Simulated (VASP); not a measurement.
# Si6B in VASP: further runs, part 2 of 2

VASP 6.6.1.

### 3 Relaxation of cell and atoms, PBE

This run uses another cell than the first one, of 16.90 Å³/atom.

Contents of INCAR:

```
PREC = Accurate
ENCUT = 500
EDIFF = 1E-7
ISMEAR = 0
SIGMA = 0.2
LREAL = False
LASPH = True
NELM = 120
ALGO = Normal
ISIF = 3
LWAVE = False
LCHARG = False
GGA = PE
IBRION = 2
NSW = 36
EDIFFG = -0.08
GGA_COMPAT = False
NELMIN = 4
```

Contents of KPOINTS:

```
Automatic mesh
0
Gamma
  4 4 4
```

Contents of POSCAR:

```
Si6B
1.0
    0.0000000000      3.8964007700      3.8964007700
    3.8964007700      0.0000000000      3.8964007700
    3.8964007700      3.8964007700      0.0000000000
Si B
6 1
Direct
    0.2541551600      0.7458448400      0.7458448400
    0.7458448400      0.2541551600      0.2541551600
    0.7458448400      0.2541551600      0.7458448400
    0.2541551600      0.7458448400      0.2541551600
    0.7458448400      0.7458448400      0.2541551600
    0.2541551600      0.2541551600      0.7458448400
    0.0000000000      0.0000000000      0.0000000000
```

Potentials or basis: VASP PAW PBE potentials, release 64 (Si, B).

On the command line:

```sh
> cat potpaw_PBE.64/Si/POTCAR potpaw_PBE.64/B/POTCAR > POTCAR
> mpirun -np 1 vasp_std > vasp.out
```

OUTCAR:

```text
PREC = Accurate
   ENCUT = 500
   EDIFF = 1E-7
   ISMEAR = 0
   LREAL = False
   LASPH = True
   NELM = 120
   ISIF = 3
   GGA = PE
   IBRION = 2
   NSW = 36
   EDIFFG = -0.08
   NELMIN = 4

 ion  position               nearest neighbor table
   1  0.254  0.746  0.746-   7 1.98   4 2.71   5 2.71   6 2.71   3 2.71   4 2.80   6 2.80   3 2.80
                             5 2.80
   2  0.746  0.254  0.254-   7 1.98   4 2.71   5 2.71   6 2.71   3 2.71   4 2.80   6 2.80   3 2.80
                             5 2.80
   3  0.746  0.254  0.746-   7 1.98   2 2.71   5 2.71   6 2.71   1 2.71   2 2.80   6 2.80   1 2.80
                             5 2.80
   4  0.254  0.746  0.254-   7 1.98   2 2.71   5 2.71   6 2.71   1 2.71   6 2.80   1 2.80   2 2.80
                             5 2.80
   5  0.746  0.746  0.254-   7 1.98   2 2.71   3 2.71   4 2.71   1 2.71   1 2.80   2 2.80   3 2.80
                             4 2.80
   6  0.254  0.254  0.746-   7 1.98   2 2.71   3 2.71   4 2.71   1 2.71   4 2.80   1 2.80   2 2.80
                             3 2.80
   7  0.000  0.000  0.000-   1 1.98   2 1.98   3 1.98   4 1.98   5 1.98   6 1.98

  LATTYP: Found a face centered cubic cell.
 ALAT       =     7.7928015400

  Lattice vectors:

 A1 = (   0.0000000000,   3.8964007700,   3.8964007700)
 A2 = (   3.8964007700,   0.0000000000,   3.8964007700)
 A3 = (   3.8964007700,   3.8964007700,   0.0000000000)

Analysis of symmetry for initial positions (statically):
=====================================================================
 Subroutine PRICEL returns:
 Original cell was already a primitive cell.

 Routine SETGRP: Setting up the symmetry group for a
 face centered cubic supercell.

 Subroutine GETGRP returns: Found 48 space group operations
 (whereof 48 operations were pure point group operations)
 out of a pool of 48 trial point group operations.

The static configuration has the point symmetry O_h .

Analysis of symmetry for dynamics (positions and initial velocities):
=====================================================================
 Subroutine PRICEL returns:
 Original cell was already a primitive cell.

 Routine SETGRP: Setting up the symmetry group for a
 face centered cubic supercell.

 Subroutine GETGRP returns: Found 48 space group operations
 (whereof 48 operations were pure point group operations)
 out of a pool of 48 trial point group operations.

The dynamic configuration has the point symmetry O_h .

 Subroutine INISYM returns: Found 48 space group operations
 (whereof 48 operations are pure point group operations),
 and found     1 'primitive' translations

----------------------------------------------------------------------------------------

                                     Primitive cell

  volume of cell :     118.3098

  direct lattice vectors                    reciprocal lattice vectors
     0.000000000  3.896400770  3.896400770    -0.128323555  0.128323555  0.128323555
     3.896400770  0.000000000  3.896400770     0.128323555 -0.128323555  0.128323555
     3.896400770  3.896400770  0.000000000     0.128323555  0.128323555 -0.128323555

  length of vectors
     5.510342813  5.510342813  5.510342813     0.222262918  0.222262918  0.222262918

  position of ions in fractional coordinates (direct lattice)
     0.254155160  0.745844840  0.745844840
     0.745844840  0.254155160  0.254155160
     0.745844840  0.254155160  0.745844840
     0.254155160  0.745844840  0.254155160
     0.745844840  0.745844840  0.254155160
     0.254155160  0.254155160  0.745844840
     0.000000000  0.000000000  0.000000000

  ion indices of the primitive-cell ions
   primitive index   ion index
                 1           1
                 2           2
                 3           3
                 4           4
                 5           5
                 6           6
                 7           7

----------------------------------------------------------------------------------------

 KPOINTS: Automatic mesh

Automatic generation of k-mesh.
 Grid dimensions read from file:
 generate k-points for:    4    4    4

 Generating k-lattice:

  Cartesian coordinates                     Fractional coordinates (reciprocal lattice)
    -0.032080889  0.032080889  0.032080889     0.250000000  0.000000000  0.000000000
     0.032080889 -0.032080889  0.032080889     0.000000000  0.250000000  0.000000000
     0.032080889  0.032080889 -0.032080889     0.000000000  0.000000000  0.250000000

  Length of vectors
     0.055565729  0.055565729  0.055565729

  Shift w.r.t. Gamma in fractional coordinates (k-lattice)
     0.000000000  0.000000000  0.000000000

 Subroutine IBZKPT returns following result:
 ===========================================

 Found      8 irreducible k-points:

 Following reciprocal coordinates:
            Coordinates               Weight
  0.000000  0.000000  0.000000      1.000000
  0.250000  0.000000  0.000000      8.000000
  0.500000  0.000000  0.000000      4.000000
  0.250000  0.250000  0.000000      6.000000
  0.500000  0.250000  0.000000     24.000000
 -0.250000  0.250000  0.000000     12.000000
  0.500000  0.500000  0.000000      3.000000
 -0.250000  0.500000  0.250000      6.000000
   k-points           NKPTS =      8   k-points in BZ     NKDIM =      8   number of bands    NBANDS=     17
   number of dos      NEDOS =    301   number of ions     NIONS =      7
   total plane-waves  NPLWV =  64000
   dimension x,y,z NGX =    40 NGY =   40 NGZ =   40
   dimension x,y,z NGXF=    80 NGYF=   80 NGZF=   80
   ions per type =               6   1
   NGX,Y,Z   is equivalent  to a cutoff of  12.07, 12.07, 12.07 a.u.
   NGXF,Y,Z  is equivalent  to a cutoff of  24.14, 24.14, 24.14 a.u.
 SYSTEM =  unknown system
   PREC   = accura    normal or accurate (medium, high low for compatibility)
   ISTART =      0    job   : 0-new  1-cont  2-samecut
   ICHARG =      2    charge: 1-file 2-atom 10-const
   ISPIN  =      1    spin polarized calculation?
   LNONCOLLINEAR =      F non collinear calculations
   LSORBIT =      F    spin-orbit coupling
   LASPH  =      T    aspherical Exc in radial PAW
   ENCUT  =  500.0 eV  36.75 Ry    6.06 a.u.  10.05 10.05 10.05*2*pi/ulx,y,z
   NELM   =    120;   NELMIN=  4; NELMDL= -5     # of ELM steps
   EDIFF  = 0.1E-06   stopping-criterion for ELM
   LREAL  =      F    real-space projection
   EDIFFG = -.8E-01   stopping-criterion for IOM
   NSW    =     36    number of steps for IOM
   IBRION =      2    ionic relax: 0-MD 1-quasi-New 2-CG
   NFREE  =      1    steps in history (QN), initial steepest desc. (CG)
   ISIF   =      3    stress and relaxation
   ISYM   =      2    0-nonsym 1-usesym 2-fastsym
   POTIM  = 0.5000    time-step for ionic-motion
   TEBEG  =    0.0;   TEEND  =   0.0 temperature during run
   PSTRESS=    0.0 pullay stress
   NELECT =      27.0000    total number of electrons
   NUPDOWN=      -1.0000    fix difference up-down
   EMIN   =  10.00;   EMAX   =-10.00  energy-range for DOS
   EFERMI =   0.00;   METHOD = LEGACY
   ISMEAR =     0;   SIGMA  =   0.20  broadening in eV -4-tet -1-fermi 0-gaus
   EFERMI_NEDOS =   21; number of points for ismear=-14 and -15
   IALGO  =     38    algorithm
   IMIX   =      4    mixing-type and parameters
     AMIX     =   0.40;   BMIX     =  1.00
     AMIX_MAG =   1.60;   BMIX_MAG =  1.00
  volume/ion in A,a.u.               =      16.90       114.06
  Fermi-wavevector in a.u.,A,eV,Ry     =   1.000436  1.890549 13.617682  1.000871
  Thomas-Fermi vector in A             =   2.132792
   LORBIT       =      0    0 simple, 1 ext, 2 COOP (PROOUT), +10 PAW based schemes
   GGA     = PE    functional components
   LHFCALC =     F    Hartree Fock is set to
   AEXX    =    0.0000 exact exchange contribution
   IVDW    =     0    specifies the selected vdW correction
   LEPSILON=     F    determine dielectric tensor
   LRPA    =     F    only Hartree local field effects (RPA)
 conjugate gradient relaxation of ions
 non-spin polarized calculation
 Gauss-broadening in eV      SIGMA  =   0.20
  energy-cutoff  :      500.00
  volume of cell :      118.31
 maximum number of plane-waves:      3028
   NGX = 21   NGY = 21   NGZ = 21

--------------------------------------- Ionic step        1  -------------------------------------------

 number of electron      26.9999999 magnetization

 Free energy of the ion-electron system (eV)
  ---------------------------------------------------
  ext. energy  EPLUGINS =         0.00000000
  ---------------------------------------------------
  free energy    TOTEN  =       -33.44614725 eV

  energy without entropy =      -33.38222068  energy(sigma->0) =      -33.41418397

 E-fermi :   6.8481     XC(G=0): -10.0170

 val. band max:        6.8026319997   @ k =   0.5000   0.5000   0.0000
 cond. band min:       6.8530926223   @ k =   0.5000   0.5000   0.0000
 fundamental gap:      0.0504606226
 Fermi energy:         6.8480542426

 k-point     1 :       0.0000    0.0000    0.0000
  band No.  band energies     occupation
      1      -6.9898      2.00000
      2      -2.1030      2.00000
      3      -1.4385      2.00000
      4      -1.4385      2.00000
      5      -1.4385      2.00000
      6       2.2956      2.00000
[... 9 lines left out ...]
     16      10.9169      0.00000
     17      11.0494      0.00000
[... 422 lines left out ...]
  energy  without entropy=      -34.3153963457  energy(sigma->0) =      -34.36391637

--------------------------------------- Ionic step        8  -------------------------------------------

 number of electron      26.9999999 magnetization

 Free energy of the ion-electron system (eV)
  ---------------------------------------------------
  ext. energy  EPLUGINS =         0.00000000
  ---------------------------------------------------
  free energy    TOTEN  =       -34.44490546 eV

  energy without entropy =      -34.36075179  energy(sigma->0) =      -34.40282862

 E-fermi :   6.7674     XC(G=0):  -9.8636

 val. band max:        6.6975381496   @ k =   0.2500   0.0000   0.0000
 cond. band min:       6.8799155310   @ k =   0.5000   0.2500   0.0000
 fundamental gap:      0.1823773814
 Fermi energy:         6.7674276166

 k-point     1 :       0.0000    0.0000    0.0000
  band No.  band energies     occupation
      1      -6.7753      2.00000
      2      -2.5607      2.00000
      3      -1.1236      2.00000
      4      -1.1236      2.00000
      5      -1.1236      2.00000
      6       1.8956      2.00000
[... 9 lines left out ...]
     16      10.5738      0.00000
     17      10.5738      0.00000
[... 172 lines left out ...]
  FREE ENERGIE OF THE ION-ELECTRON SYSTEM (eV)
  ---------------------------------------------------
  free  energy   TOTEN  =       -34.4449054629 eV

  energy  without entropy=      -34.3607517854  energy(sigma->0) =      -34.40282862

 reached required accuracy - stopping structural energy minimisation
```

Run time: 2 min. Hardware: 1 thread of Intel Xeon 8481C, shared host; peak memory 0.23 GiB.

What came out:

```yaml
Free_energy: -34.4449 eV
Relaxed_volume: 17.31 Å³/atom
Relaxed_cell: a = 5.555 Å, b = 5.555 Å, c = 5.555 Å, α = 60.00°, β = 60.00°, γ = 60.00°
Space_group_after_relaxing_to_0.1_Å: Fm-3m (No. 225)
Energy_gained_by_relaxing: 142.7 meV/atom
Ionic_steps: 8
Pressure_after_relaxing: -0.5 GPa
Largest_force_after_relaxing: 0.061 eV/Å
Band_gap_on_the_k_mesh: zero (an odd number of electrons rules out a gap without spin polarisation)
```

Forces on the atoms (eV/Å):
```
Si   0.061  0.000  0.000
Si  -0.061  0.000  0.000
Si   0.000  0.061  0.000
Si   0.000 -0.061  0.000
Si   0.000  0.000  0.061
Si   0.000  0.000 -0.061
B    0.000  0.000  0.000
```

The path:
```
step  energy change (eV)  largest force (eV/Å)  pressure (GPa)  volume (Å³)
   1              0.0000                1.6741            2.69       118.31
   2             -0.6172                0.9253           -2.25       123.24
   3             -0.8359                0.1274           -3.93       131.30
   4             -0.8670                0.4088           -3.96       128.52
   5             -0.8725                0.2783           -4.01       129.24
   6             -0.9089                0.8776            1.39       120.50
   7             -0.9663                0.2671           -1.35       124.03
   8             -0.9988                0.0612           -0.54       121.18
```

Final structure:
```
Si B
1.0
     0.00000    3.92768    3.92768
     3.92768    0.00000    3.92768
     3.92768    3.92768    0.00000
Si B
6 1
Cartesian
  5.6727 3.9277 3.9277
  2.1826 3.9277 3.9277
  3.9277 5.6727 3.9277
  3.9277 2.1826 3.9277
  3.9277 3.9277 5.6727
  3.9277 3.9277 2.1826
  0.0000 0.0000 0.0000
```

Caveat: an odd number of electrons without spin polarisation forces a metal; a magnetic or distorted state may lie lower; the relaxation stopped at a loose force limit of 0.08 eV/Å, so its end isn't a converged minimum.

### 4 Relaxation of cell and atoms, PBE

This run uses another cell than the first one, of 16.01 Å³/atom.

Contents of INCAR:

```
SYSTEM = Si6B
ALGO = Normal
EDIFF = 1E-7
EDIFFG = -0.08
ENCUT = 500
GGA = PE
GGA_COMPAT = .FALSE.
IBRION = 2
ISIF = 3
ISMEAR = 0
LASPH = .TRUE.
LCHARG = .FALSE.
LREAL = .FALSE.
LWAVE = .FALSE.
NELM = 120
NELMIN = 4
NSW = 36
PREC = Accurate
SIGMA = 0.2
```

Contents of KPOINTS:

```
k-points
0
G
  4 4 4
  0 0 0
```

Contents of POSCAR:

```
Si6B
1.0
    2.6766074300      1.5453400200      4.5162784400
   -2.6766074300      1.5453400200      4.5162784400
    0.0000000000     -3.0906800400      4.5162784400
Si B
6 1
Direct
    0.5000000000      0.5000000000      0.0000000000
    0.0000000000      0.5000000000      0.5000000000
    0.5000000000      0.0000000000      0.5000000000
    0.0000000000      0.0000000000      0.5000000000
    0.5000000000      0.0000000000      0.0000000000
    0.0000000000      0.5000000000      0.0000000000
    0.5000000000      0.5000000000      0.5000000000
```

On the command line:

```sh
> cat potpaw_PBE.64/Si/POTCAR potpaw_PBE.64/B/POTCAR > POTCAR
> mpirun -np 1 vasp_std > vasp.out
```

Wall time 1.7 min (1 thread of Intel Xeon 8481C, shared host); peak memory 0.24 GiB.

The run converged, but its numbers aren't listed here, since they failed a check.

Caveat: an odd number of electrons without spin polarisation forces a metal; a magnetic or distorted state may lie lower.

The gap in the log of VASP goes by the Fermi energy; the results here count the filled bands.